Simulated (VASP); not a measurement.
A run of VASP 6.6.1 is set up as follows.

Contents of INCAR:

```
SYSTEM = Be6S
PREC = Accurate
ENCUT = 520
EDIFF = 1E-6
ISMEAR = 0
SIGMA = 0.1
LREAL = .False.
LASPH = .True.
NELM = 80
ALGO = Normal
ISIF = 2
LWAVE = .False.
LCHARG = .True.
GGA = PE
LELF = .True.
LVHAR = .True.
NBANDS = 18
```

KPOINTS

```
Automatic mesh
0
Gamma
  14 14 14
  0 0 0
```

Contents of POSCAR:

```
Be6S
1.0
   -1.6372913996      1.6372913996      6.3695203063
    1.6372913996     -1.6372913996      6.3695203063
    1.6372913996      1.6372913996     -6.3695203063
Be S
6 1
Direct
    0.3647493341      0.8647493341      0.5000000000
    0.7441828707      0.7441828707      0.0000000000
    0.8647493341      0.3647493341      0.5000000000
    0.6352506659      0.1352506659      0.5000000000
    0.1352506659      0.6352506659      0.5000000000
    0.2558171293      0.2558171293      0.0000000000
    0.0000000000      0.0000000000      0.0000000000
```

Potentials or basis: VASP PAW PBE potentials, release 64 (Be, S).

Run with:

```sh
$ cat potpaw_PBE.64/Be/POTCAR potpaw_PBE.64/S/POTCAR > POTCAR
$ mpirun -np 1 vasp_std > vasp.out
```

Problem. What does it give for the largest force?

Solution. 0.006 eV/Å.

Problem. Estimate the pressure.

Solution. 0.1 GPa.

Forces in eV/Å, atoms in the order of the input:
```
Be   0.000  0.000  0.006
Be   0.000  0.000  0.003
Be   0.000  0.000  0.006
Be   0.000  0.000 -0.006
Be   0.000  0.000 -0.006
Be   0.000  0.000 -0.003
S    0.000  0.000  0.000
```

Time and hardware: the PBE single point behind this (7 atoms in its input) needed 7.6 min of wall time on one MPI rank of Intel Xeon 6975P-C (Granite Rapids). The host was shared, so the time is rough.
